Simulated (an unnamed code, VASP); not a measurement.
Given: the input of a run of the unnamed code on MnS.

The input input.yaml:

```yaml
crystal:
  lattice:
    - [0.0, 2.6045, 2.6045]
    - [2.6045, 0.0, 2.6045]
    - [2.6045, 2.6045, 0.0]
  atoms:
    - { symbol: Mn, position: [0.0, 0.0, 0.0], spin: 4.0 }
    - { symbol: S, position: [0.5, 0.5, 0.5] }
hamiltonian:
  xc:
    exchange: pbe
    correlation: pbe
    exx: { coeff: 0.15, omega: 0.2078699 }
  pseudopotentials: { kind: paw }
magnetization:
  spin_polarized: true
kpoints:
  mp_grid: { grid: [5, 5, 5] }
scf:
  occupations: { method: fermi_dirac, width: 0.05 }
output:
  forces: true
  stress: true
  eigenvalues: true
```

Potentials or basis: unnamed-code PAW.

The run is started by

```bash
$ dft run input.yaml --threads 2 --pin off --max-ram 5632MiB --backend cpu --events-out ev --progress --plain --runs-dir out
```

Question: Set up the same calculation for VASP 6.6.1. Potentials there: VASP PAW PBE potentials, release 64 (Mn_pv, S).

Answer: As run (the cutoff follows the program's own potentials):

File POSCAR:

```
MnS
1.0
    0.0000000000      2.6045000000      2.6045000000
    2.6045000000      0.0000000000      2.6045000000
    2.6045000000      2.6045000000      0.0000000000
Mn S
1 1
Direct
    0.0000000000      0.0000000000      0.0000000000
    0.5000000000      0.5000000000      0.5000000000
```

Contents of INCAR.step1:

```
PREC     = Accurate       # precision mode
ENCUT    = 400            # plane-wave cutoff, eV
EDIFF    = 1E-5           # SCF threshold, eV
ISMEAR   = -1             # smearing method
SIGMA    = 0.05           # smearing width, eV
LREAL    = F              # projectors in reciprocal space
LASPH    = T              # aspherical terms in the spheres
NELM     = 200            # most SCF steps
ALGO     = Normal         # electronic algorithm
ISIF     = 2              # what is computed and relaxed
LWAVE    = T              # write WAVECAR
LCHARG   = F              # write CHGCAR
ISPIN    = 2              # spin polarisation
MAGMOM   = 4 0            # initial moments
LORBIT   = 11             # projections on sites
LMAXMIX  = 4              # l up to which the mixer works
GGA      = PE             # functional
NBANDS   = 20             # bands
GGA_COMPAT= F
```

File INCAR.step2:

```
PREC     = Accurate       # precision mode
ENCUT    = 400            # plane-wave cutoff, eV
EDIFF    = 1E-6           # SCF threshold, eV
ISMEAR   = -1             # smearing method
SIGMA    = 0.05           # smearing width, eV
LREAL    = F              # projectors in reciprocal space
LASPH    = T              # aspherical terms in the spheres
NELM     = 200            # most SCF steps
ALGO     = Normal         # electronic algorithm
ISIF     = 2              # what is computed and relaxed
LWAVE    = F              # write WAVECAR
LCHARG   = F              # write CHGCAR
ISPIN    = 2              # spin polarisation
MAGMOM   = 4 0            # initial moments
LORBIT   = 11             # projections on sites
LMAXMIX  = 4              # l up to which the mixer works
GGA      = PE             # functional
LHFCALC  = T              # exact exchange
AEXX     = 0.15           # exact-exchange fraction
HFSCREEN = 0.2078699      # screening, 1/A
PRECFOCK = Normal       
ISTART   = 1            
NBANDS   = 20             # bands
GGA_COMPAT= F
```

File KPOINTS:

```
Automatic mesh
0
Gamma
  5 5 5
```

Potentials or basis: VASP PAW PBE potentials, release 64 (Mn_pv, S).

Launch:

```bash
$ cat potpaw_PBE.64/Mn_pv/POTCAR potpaw_PBE.64/S/POTCAR > POTCAR
$ cp INCAR.step1 INCAR
$ mpirun -np 1 vasp_std > vasp.out
$ cp INCAR.step2 INCAR
$ mpirun -np 1 vasp_std > vasp.out
```

Both were run:

|  | VASP | unnamed code | unnamed code less VASP |
| --- | --- | --- | --- |
| gap on the k mesh at the Fermi level (eV) | 0.40 | 0.40 | -0.004 |
| least direct gap on the mesh (eV) | 2.34 | 2.34 | +0.004 |
| pressure (GPa) | 1.0 | 1.5 | +0.51 |
| net moment per atom (μB) | 2.50 | 2.50 | +0.001 |
| size of the moment on the site where the two differ most (μB) | 4.51 | 4.46 | -0.046 |

VASP's potentials were made for PBE, not for PBE-based screened hybrid. Site moments also hang on the region over which each program counts them. VASP's potentials hold 19 valence electrons a cell and the unnamed code's 21, so a difference there can come from the potentials and not from the codes.

Noted on the unnamed code's run: the magnetic or orbital state may not be the lowest; odd divisions of the mesh miss points on the zone boundary, where band edges often lie, so the gap on the mesh can be too wide.

Cost of the runs:

- unnamed code: 22 s of wall time on 2 threads of an Arm Neoverse V1, started by `dft run input.yaml --threads 2 --pin off --max-ram 5632MiB --backend cpu --events-out ev --progress --plain --runs-dir out`.

Each time is that of a single run on a shared host, so it is rough. A time includes anything else that the run computed. The unnamed code was a development build. These times show the scale of the cost.
